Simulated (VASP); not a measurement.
Here is a VASP 6.6.1 calculation.

File INCAR:

```
  PREC = Accurate
  ENCUT = 520
  EDIFF = 1E-7
  ISMEAR = 0
  SIGMA = 0.1
  LREAL = False
  LASPH = True
  NELM = 60
  ALGO = Fast
  ISIF = 2
  LWAVE = False
  LCHARG = False
  GGA = PE
  NBANDS = 57
  KPAR = 4
```

File KPOINTS:

```
regular mesh
0
Gamma
  8 8 4
```

File POSCAR:

```
Bi6Te
1.0
    4.5720645146      0.0018541545      0.0013872215
    2.2694920759      4.0564584718      0.0081909813
    2.2384419194     -0.3336847811     13.5057702535
Bi Te
6 1
Direct
    0.3094724305      0.8173128864      0.5651843412
    0.8358914147      0.6051183125      0.7226155994
    0.6905275695      0.1826871136      0.4348156588
    0.1641085853      0.3948816875      0.2773844006
    0.5499486015      0.7516946199      0.1465060544
    0.4500513985      0.2483053801      0.8534939456
    0.0000000000      0.0000000000      0.0000000000
```

Potentials or basis: VASP PAW PBE potentials, release 64 (Bi_d, Te).

Run with:

```bash
$ cat potpaw_PBE.64/Bi_d/POTCAR potpaw_PBE.64/Te/POTCAR > POTCAR
$ mpirun -np 4 vasp_std > vasp.out
```

Predict the largest force.

0.005 eV/Å.

Estimate the pressure.

0.0 GPa.

Predict the band gap on the k mesh.

zero (bands 48 and 49 overlap by 1.16 eV).

Forces in eV/Å, atoms in the order of the input:
```
Bi  -0.001 -0.001 -0.005
Bi   0.001  0.005  0.002
Bi   0.001  0.001  0.005
Bi  -0.001 -0.005 -0.002
Bi   0.002  0.005 -0.001
Bi  -0.002 -0.005  0.001
Te   0.000  0.000  0.000
```

Caveat: spin-orbit coupling is left out, which moves the levels of the heavy elements.

Run time: the PBE single point behind this (7 atoms in its input) took 18 min of wall time on 4 MPI ranks of virtual AMD Turin. The host was shared with other jobs.
